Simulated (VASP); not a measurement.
# K2Bi6F19 (a cell with a defect) in VASP: a series of runs

The runs below take K2Bi6F19 (a cell with a defect) through single point, with PBE.

All numbers are computed with VASP 6.6.1; they aren't measurements. Logs are shortened: lines on timing, memory, paths and dates and some standing lists are left out, and cuts for length are marked.

### Step 1. The cell of the first run

The cell holds a defect, 27 atoms: a = 8.609 Å, b = 8.609 Å, c = 8.609 Å, α = 60.00°, β = 60.00°, γ = 60.00°.

### Step 2. Single point, PBE

INCAR reads:

```
PREC     = Accurate       # precision mode
ENCUT    = 520            # plane-wave cutoff, eV
EDIFF    = 1E-6           # SCF threshold, eV
ISMEAR   = -1             # smearing method
SIGMA    = 0.05           # smearing width, eV
LREAL    = F              # projectors in reciprocal space
LASPH    = T              # aspherical terms in the spheres
NELM     = 120            # most SCF steps
ALGO     = Normal         # electronic algorithm
ISIF     = 2              # what is computed and relaxed
LWAVE    = F              # write WAVECAR
LCHARG   = T              # write CHGCAR
GGA      = PE             # functional
LELF     = T              # ELF
LVHAR    = T            
NELECT   = 240.0        
NBANDS   = 140            # bands
GGA_COMPAT= F
```

KPOINTS reads:

```
Automatic mesh
0
Gamma
  1 1 1
```

POSCAR reads:

```
K2Bi6F19
1.0
    0.0000000000      6.0877420000      6.0877420000
    6.0877420000      0.0000000000      6.0877420000
    6.0877420000      6.0877420000      0.0000000000
K Bi F
2 6 19
Direct
    0.2486964789      0.1593201552      0.3210057194
    0.7903340845      0.7140496427      0.7596166198
    0.7323979893      0.2529755696      0.2897215421
    0.2470784734      0.7066084601      0.8016519097
    0.2242292791      0.7324144157      0.2748884562
    0.7617766982      0.2285576491      0.8049289868
    0.2659278268      0.2044600445      0.7728481266
    0.7661543475      0.7053107704      0.2686792574
    0.1061970103      0.5143286296      0.5391161452
    0.5218355180      0.8652304910      0.1966410534
    0.5630084192      0.1165046088      0.7369645428
    0.5378677349      0.7361185806      0.5579080060
    0.2998566628      0.4371325197      0.7983994723
    0.4352106249      0.2390130856      0.4559736599
    0.9399379934      0.4952575191      0.0850068876
    0.5286032161      0.4430706820      0.9282916392
    0.5518877114      0.5415061939      0.1824075330
    0.1843704940      0.7971264222      0.5285210838
    0.7770122321      0.3564622154      0.5101316712
    0.1143773833      0.0704037720      0.1749088578
    0.8880714721      0.8682283185      0.9641752229
    0.0755534647      0.0812205905      0.7222300157
    0.1368816221      0.6304143638      0.1500392099
    0.8592266229      0.8811230831      0.3709010664
    0.9138363617      0.3378264059      0.8964736022
    0.6594973966      0.1452837522      0.1761819078
    0.3316911262      0.8811723624      0.8781170424
```

Potentials or basis: VASP PAW PBE potentials, release 64 (K_sv, Bi_d, F).

The run is started by

```
$ cat potpaw_PBE.64/K_sv/POTCAR potpaw_PBE.64/Bi_d/POTCAR potpaw_PBE.64/F/POTCAR > POTCAR
$ mpirun -np 1 vasp_gam > vasp.out
```

OUTCAR:

```text
PREC = Accurate
   ENCUT = 520
   EDIFF = 1E-6
   ISMEAR = -1
   LREAL = F
   LASPH = T
   NELM = 120
   ISIF = 2
   GGA = PE
   NELECT = 240.0

 ion  position               nearest neighbor table
   1  0.249  0.159  0.321-  20 2.61  10 2.71  22 2.85  14 2.86
   2  0.790  0.714  0.760-  25 2.65   9 2.72  24 2.77
   3  0.732  0.253  0.290-  26 2.08  17 2.17  14 2.25  24 2.64  19 2.70  20 2.72  15 2.75  25 2.80

   4  0.247  0.707  0.802-  13 2.14  18 2.33  12 2.36  27 2.41  23 2.48  21 2.60  16 2.62  22 2.66

   5  0.224  0.732  0.275-  23 2.21   9 2.25  18 2.34  20 2.38  17 2.39  24 2.58  27 2.80
   6  0.762  0.229  0.805-  19 2.17  16 2.17  22 2.23  25 2.49  21 2.56  26 2.65  11 2.72
   7  0.266  0.204  0.773-  11 2.17  13 2.29  14 2.30  27 2.30  25 2.48   9 2.61  22 2.63  20 2.83

   8  0.766  0.705  0.269-  10 2.06  21 2.23  12 2.32  15 2.41  24 2.64  23 2.64  19 2.65
   9  0.106  0.514  0.539-   5 2.25   7 2.61   2 2.72
  10  0.522  0.865  0.197-   8 2.06   1 2.71
  11  0.563  0.117  0.737-   7 2.17   6 2.72
  12  0.538  0.736  0.558-   8 2.32   4 2.36
  13  0.300  0.437  0.798-   4 2.14   7 2.29
  14  0.435  0.239  0.456-   3 2.25   7 2.30   1 2.86
  15  0.940  0.495  0.085-   8 2.41   3 2.75
  16  0.529  0.443  0.928-   6 2.17   4 2.62
  17  0.552  0.542  0.182-   3 2.17   5 2.39
  18  0.184  0.797  0.529-   4 2.33   5 2.34
  19  0.777  0.356  0.510-   6 2.17   8 2.65   3 2.70
  20  0.114  0.070  0.175-   5 2.38   1 2.61   3 2.72   7 2.83
  21  0.888  0.868  0.964-   8 2.23   6 2.56   4 2.60
  22  0.076  0.081  0.722-   6 2.23   7 2.63   4 2.66   1 2.85
  23  0.137  0.630  0.150-   5 2.21   4 2.48   8 2.64
  24  0.859  0.881  0.371-   5 2.58   8 2.64   3 2.64   2 2.77
  25  0.914  0.338  0.896-   7 2.48   6 2.49   2 2.65   3 2.80
  26  0.659  0.145  0.176-   3 2.08   6 2.65
  27  0.332  0.881  0.878-   7 2.30   4 2.41   5 2.80

  LATTYP: Found a face centered cubic cell.
 ALAT       =    12.1754840000

  Lattice vectors:

 A1 = (   0.0000000000,   6.0877420000,   6.0877420000)
 A2 = (   6.0877420000,   0.0000000000,   6.0877420000)
 A3 = (   6.0877420000,   6.0877420000,   0.0000000000)

Analysis of symmetry for initial positions (statically):
=====================================================================
 Subroutine PRICEL returns:
 Original cell was already a primitive cell.

 Routine SETGRP: Setting up the symmetry group for a
 face centered cubic supercell.

 Subroutine GETGRP returns: Found  1 space group operations
 (whereof  1 operations were pure point group operations)
 out of a pool of 48 trial point group operations.

The static configuration has the point symmetry C_1 .

Analysis of symmetry for dynamics (positions and initial velocities):
=====================================================================
 Subroutine PRICEL returns:
 Original cell was already a primitive cell.

 Routine SETGRP: Setting up the symmetry group for a
 face centered cubic supercell.

 Subroutine GETGRP returns: Found  1 space group operations
 (whereof  1 operations were pure point group operations)
 out of a pool of 48 trial point group operations.

The dynamic configuration has the point symmetry C_1 .

 Subroutine INISYM returns: Found  1 space group operations
 (whereof  1 operations are pure point group operations),
 and found     1 'primitive' translations

----------------------------------------------------------------------------------------

                                     Primitive cell

  volume of cell :     451.2308

  direct lattice vectors                    reciprocal lattice vectors
     0.000000000  6.087742000  6.087742000    -0.082132259  0.082132259  0.082132259
     6.087742000  0.000000000  6.087742000     0.082132259 -0.082132259  0.082132259
     6.087742000  6.087742000  0.000000000     0.082132259  0.082132259 -0.082132259

  length of vectors
     8.609367301  8.609367301  8.609367301     0.142257245  0.142257245  0.142257245

  position of ions in fractional coordinates (direct lattice)
     0.248696479  0.159320155  0.321005719
     0.790334085  0.714049643  0.759616620
     0.732397989  0.252975570  0.289721542
     0.247078473  0.706608460  0.801651910
     0.224229279  0.732414416  0.274888456
     0.761776698  0.228557649  0.804928987
[... 19 lines left out ...]
     0.659497397  0.145283752  0.176181908
     0.331691126  0.881172362  0.878117042

  ion indices of the primitive-cell ions
   primitive index   ion index
                 1           1
                 2           2
                 3           3
                 4           4
                 5           5
                 6           6
[... 19 lines left out ...]
                26          26
                27          27

----------------------------------------------------------------------------------------

 KPOINTS: Automatic mesh

Automatic generation of k-mesh.
 Grid dimensions read from file:
 generate k-points for:    1    1    1

 Generating k-lattice:

  Cartesian coordinates                     Fractional coordinates (reciprocal lattice)
    -0.082132259  0.082132259  0.082132259     1.000000000  0.000000000  0.000000000
     0.082132259 -0.082132259  0.082132259     0.000000000  1.000000000  0.000000000
     0.082132259  0.082132259 -0.082132259     0.000000000  0.000000000  1.000000000

  Length of vectors
     0.142257245  0.142257245  0.142257245

  Shift w.r.t. Gamma in fractional coordinates (k-lattice)
     0.000000000  0.000000000  0.000000000

 Subroutine IBZKPT returns following result:
 ===========================================

 Found      1 irreducible k-points:

 Following reciprocal coordinates:
            Coordinates               Weight
  0.000000  0.000000  0.000000      1.000000
   k-points           NKPTS =      1   k-points in BZ     NKDIM =      1   number of bands    NBANDS=    140
   number of dos      NEDOS =    301   number of ions     NIONS =     27
   total plane-waves  NPLWV = 262144
   dimension x,y,z NGX =    64 NGY =   64 NGZ =   64
   dimension x,y,z NGXF=   128 NGYF=  128 NGZF=  128
   ions per type =               2   6  19
   NGX,Y,Z   is equivalent  to a cutoff of  12.36, 12.36, 12.36 a.u.
   NGXF,Y,Z  is equivalent  to a cutoff of  24.72, 24.72, 24.72 a.u.
 SYSTEM =  unknown system
   PREC   = accura    normal or accurate (medium, high low for compatibility)
   ISTART =      0    job   : 0-new  1-cont  2-samecut
   ICHARG =      2    charge: 1-file 2-atom 10-const
   ISPIN  =      1    spin polarized calculation?
   LNONCOLLINEAR =      F non collinear calculations
   LSORBIT =      F    spin-orbit coupling
   LASPH  =      T    aspherical Exc in radial PAW
   ENCUT  =  520.0 eV  38.22 Ry    6.18 a.u.  16.01 16.01 16.01*2*pi/ulx,y,z
   NELM   =    120;   NELMIN=  2; NELMDL= -5     # of ELM steps
   EDIFF  = 0.1E-05   stopping-criterion for ELM
   LREAL  =      F    real-space projection
   EDIFFG = 0.1E-04   stopping-criterion for IOM
   NSW    =      0    number of steps for IOM
   IBRION =     -1    ionic relax: 0-MD 1-quasi-New 2-CG
   NFREE  =      0    steps in history (QN), initial steepest desc. (CG)
   ISIF   =      2    stress and relaxation
   ISYM   =      2    0-nonsym 1-usesym 2-fastsym
   POTIM  = 0.5000    time-step for ionic-motion
   TEBEG  =    0.0;   TEEND  =   0.0 temperature during run
   PSTRESS=    0.0 pullay stress
   NELECT =     240.0000    total number of electrons
   NUPDOWN=      -1.0000    fix difference up-down
   EMIN   =  10.00;   EMAX   =-10.00  energy-range for DOS
   EFERMI =   0.00;   METHOD = LEGACY
   ISMEAR =    -1;   SIGMA  =   0.05  broadening in eV -4-tet -1-fermi 0-gaus
   EFERMI_NEDOS =   21; number of points for ismear=-14 and -15
   IALGO  =     38    algorithm
   IMIX   =      4    mixing-type and parameters
     AMIX     =   0.40;   BMIX     =  1.00
     AMIX_MAG =   1.60;   BMIX_MAG =  1.00
  volume/ion in A,a.u.               =      16.71       112.78
  Fermi-wavevector in a.u.,A,eV,Ry     =   1.326414  2.506558 23.937728  1.759373
  Thomas-Fermi vector in A             =   2.455802
   LORBIT       =      0    0 simple, 1 ext, 2 COOP (PROOUT), +10 PAW based schemes
   GGA     = PE    functional components
   LHFCALC =     F    Hartree Fock is set to
   AEXX    =    0.0000 exact exchange contribution
   IVDW    =     0    specifies the selected vdW correction
   LEPSILON=     F    determine dielectric tensor
   LRPA    =     F    only Hartree local field effects (RPA)
 non-spin polarized calculation
  energy-cutoff  :      520.00
  volume of cell :      451.23
 maximum number of plane-waves:      6026
   NGX = 33   NGY = 33   NGZ = 33

 number of electron     239.9999993 magnetization

 Free energy of the ion-electron system (eV)
  ---------------------------------------------------
  ext. energy  EPLUGINS =         0.00000000
  ---------------------------------------------------
  free energy    TOTEN  =      -127.18986159 eV

  energy without entropy =     -127.18986159  energy(sigma->0) =     -127.18986159

 E-fermi :   1.9673     XC(G=0):  -9.1552

 val. band max:        0.7432544184   @ k =   0.0000   0.0000   0.0000
 cond. band min:       4.9063151145   @ k =   0.0000   0.0000   0.0000
 fundamental gap:      4.1630606961
 Fermi energy:         1.9673043512

 k-point     1 :       0.0000    0.0000    0.0000
  band No.  band energies     occupation
      1     -25.8041      2.00000
      2     -25.6001      2.00000
      3     -21.5103      2.00000
      4     -21.4792      2.00000
      5     -21.3359      2.00000
      6     -21.2402      2.00000
[... 124 lines left out ...]
    131       7.4115      0.00000
    132       7.5149      0.00000
 [bands above 132 left out]

------------------------ aborting loop because EDIFF is reached ----------------------------------------

  FORCE on cell =-STRESS in cart. coord.  units (eV):
  Direction    XX          YY          ZZ          XY          YZ          ZX
  --------------------------------------------------------------------------------------
  -------------------------------------------------------------------------------------
  Total       -8.1335797     -4.4296212     -8.1784867     -0.3656161     -0.9494103      2.2496748
  in kB      -28.8797611    -15.7281796    -29.0392115     -1.2981869     -3.3710548      7.9878816
  external PRESSURE =     -24.5490507 kB  Pullay stress =       0.0000000 kB

 VOLUME and BASIS-vectors are now :
 -----------------------------------------------------------------------------
  energy-cutoff  :      520.00
  volume of cell :      451.23
      direct lattice vectors                 reciprocal lattice vectors
     0.000000000  6.087742000  6.087742000    -0.082132259  0.082132259  0.082132259
     6.087742000  0.000000000  6.087742000     0.082132259 -0.082132259  0.082132259
     6.087742000  6.087742000  0.000000000     0.082132259  0.082132259 -0.082132259

 POSITION                                       TOTAL-FORCE (eV/Angst)
 -----------------------------------------------------------------------------------
      2.92410      3.46820      2.48390         0.074015      0.001261      0.328653
      8.97130      9.43570      9.15830         0.242884     -0.085517     -0.184257
      3.30380      6.22240      5.99870        -1.178966      0.433060      0.441706
      9.18190      6.38440      5.80580         0.200870      0.306122      0.982202
      6.13220      3.03850      5.82380         1.027898     -0.175557      0.028688
      6.29160      9.53770      6.02890         0.713373      1.214853     -1.005453
[... 19 lines left out ...]
      1.95700      5.08740      4.89930        -1.078213     -0.827160     -0.253578
     10.71010      7.36500      7.38360         0.006917      0.790513      0.095985
 -----------------------------------------------------------------------------------
    total drift:                                0.001426     -0.001452     -0.000331

  FREE ENERGIE OF THE ION-ELECTRON SYSTEM (eV)
  ---------------------------------------------------
  free  energy   TOTEN  =      -127.1898615918 eV

  energy  without entropy=     -127.1898615918  energy(sigma->0) =     -127.18986159
```

Wall time 2.1 min (1 thread of Intel Xeon (Emerald Rapids), shared host); peak memory 0.56 GiB.

What came out:

```yaml
Free_energy: -127.1899 eV
Largest_force: 1.731 eV/Å
```

Forces on the atoms (eV/Å):
```
K    0.074  0.001  0.329
K    0.243 -0.086 -0.184
Bi  -1.179  0.433  0.442
Bi   0.201  0.306  0.982
Bi   1.028 -0.176  0.029
Bi   0.713  1.215 -1.005
Bi   0.271 -0.920 -0.534
Bi  -0.417  1.070  0.648
F   -0.192 -0.018  0.178
F    0.121 -0.946 -0.129
F   -0.297  0.857  0.354
F    0.542  0.000 -0.613
F   -0.508  0.269 -0.331
F    0.485  0.254 -0.409
F    0.905  0.073 -0.497
F    0.532 -1.104  0.297
F    0.117  0.048  0.098
F    0.513  0.039 -0.107
F   -0.222 -0.446  0.755
F   -0.393 -0.177  0.120
F    0.035 -0.557 -0.007
F   -0.633 -0.318  0.958
F   -0.308 -0.056 -0.430
F   -0.504  0.682  0.050
F   -0.057 -0.405 -0.837
F   -1.078 -0.827 -0.254
F    0.007  0.791  0.096
```

Caveat: the k points lie up to 0.89 Å⁻¹ apart, too coarse for converged energies, forces and pressures; the cell carries a net charge on a neutralising background, which shifts energy and pressure; the cell is charged against a uniform background, so pressure and absolute levels hang on convention; the atoms stand as in a frame of molecular dynamics; spin-orbit coupling is left out, which moves the levels of the heavy elements.

### Step 3. Single point, PBE

INCAR reads:

```
SYSTEM = K2Bi6F19
PREC     = Accurate       ! precision mode
ENCUT    = 520            ! plane-wave cutoff, eV
EDIFF    = 1E-6           ! SCF threshold, eV
ISMEAR   = -1             ! smearing method
SIGMA    = 0.05           ! smearing width, eV
LREAL    = .False.        ! projectors in reciprocal space
LASPH    = .True.         ! aspherical terms in the spheres
NELM     = 120            ! most SCF steps
ALGO     = Normal         ! electronic algorithm
ISIF     = 2              ! what is computed and relaxed
LWAVE    = .False.        ! write WAVECAR
LCHARG   = .False.        ! write CHGCAR
GGA      = PE             ! functional
NELECT   = 234.0        
NBANDS   = 140            ! bands
GGA_COMPAT= .False.
```

KPOINTS reads:

```
regular mesh
0
Gamma
  1 1 1
  0 0 0
```

POSCAR reads:

```
K2Bi6F19
1.0
    0.0000000000      6.0877420000      6.0877420000
    6.0877420000      0.0000000000      6.0877420000
    6.0877420000      6.0877420000      0.0000000000
K Bi F
2 6 19
Direct
    0.2559569706      0.2158107226      0.2875286108
    0.7489476394      0.7147641934      0.7752463886
    0.7571937181      0.2546592809      0.2603264067
    0.2514889757      0.7186736889      0.7945474693
    0.2174369413      0.7409151045      0.2890069914
    0.7591895320      0.2372061760      0.8082224904
    0.2661331574      0.2120244255      0.7768972470
    0.7526353778      0.7208994731      0.2497231322
    0.1022300222      0.4914219427      0.5590167914
    0.4604662944      0.8908064764      0.2248124181
    0.5697432644      0.1172602255      0.8015862039
    0.4835618855      0.7821619247      0.5704413886
    0.2414852666      0.3936927682      0.8899194480
    0.4407052730      0.2192438510      0.4602198976
    0.9022310735      0.4919147362      0.1300564314
    0.4541996031      0.4534768392      0.9287597930
    0.5731599664      0.5492594791      0.1726009414
    0.1558131077      0.7606514862      0.5468612172
    0.7943585651      0.3527005579      0.4788228542
    0.0916349609      0.0863784963      0.1973063247
    0.8942067519      0.8613374220      0.9311991211
    0.0687447004      0.0942878328      0.7226160373
    0.0939510906      0.6294698428      0.1745885420
    0.8974099099      0.8615509659      0.3650614629
    0.8894595073      0.3379413911      0.8960136616
    0.6786095731      0.1367830634      0.1267957808
    0.2953640282      0.8442867651      0.9443895618
```

Potentials or basis: VASP PAW PBE potentials, release 64 (K_sv, Bi_d, F).

The run is started by

```
$ cat potpaw_PBE.64/K_sv/POTCAR potpaw_PBE.64/Bi_d/POTCAR potpaw_PBE.64/F/POTCAR > POTCAR
$ mpirun -np 1 vasp_gam > vasp.out
```

It took 4.3 min on 1 thread of Intel Xeon 8481C, shared host; peak memory 0.56 GiB.

The run converged. Its results:

```
Free energy   : -128.2739 eV
Largest force : 1.602 eV/Å
```

Forces on the atoms (eV/Å):
```
K    0.263 -0.141  0.015
K    0.281 -0.180  0.425
Bi  -0.378  0.313 -0.058
Bi   0.666  0.092 -1.454
Bi   0.191 -1.140 -0.600
Bi  -0.515 -0.220 -1.159
Bi  -0.619 -0.849  0.532
Bi  -0.210 -0.113  0.631
F   -0.566  0.412  0.514
F   -1.028  0.481 -0.376
F    0.258 -0.008  0.371
F   -0.508  0.217  0.461
F    0.269 -0.877  0.185
F    0.472  1.076  0.409
F    0.270 -0.015 -0.197
F   -0.540  0.280  1.059
F    0.847 -0.583 -0.908
F    0.876  0.941  0.368
F    0.847  0.486 -0.314
F   -0.683 -0.219 -0.378
F    0.272  0.176 -0.345
F    0.154 -0.074  0.453
F    0.038  0.079  0.166
F   -0.198 -0.004  0.065
F   -0.174  0.186 -0.163
F   -0.421 -0.232 -0.096
F    0.137 -0.085  0.396
```

Levels at points of the mesh, in eV from the Fermi level:
```
           k point  band 113  band 114  band 115  band 116  band 117  band 118  band 119  band 120  band 121  band 122
(0.00, 0.00, 0.00)     -0.36     -0.29     -0.24     -0.16     -0.06      0.05      0.18      0.40      5.06      5.24
```

Caveat: the k points lie up to 0.89 Å⁻¹ apart, too coarse for converged energies, forces and pressures; the cell carries a net charge on a neutralising background, which shifts energy and pressure; the cell is charged against a uniform background, so pressure and absolute levels hang on convention; spin-orbit coupling is left out, which moves the levels of the heavy elements.

(Continued in part 2 of 2.)
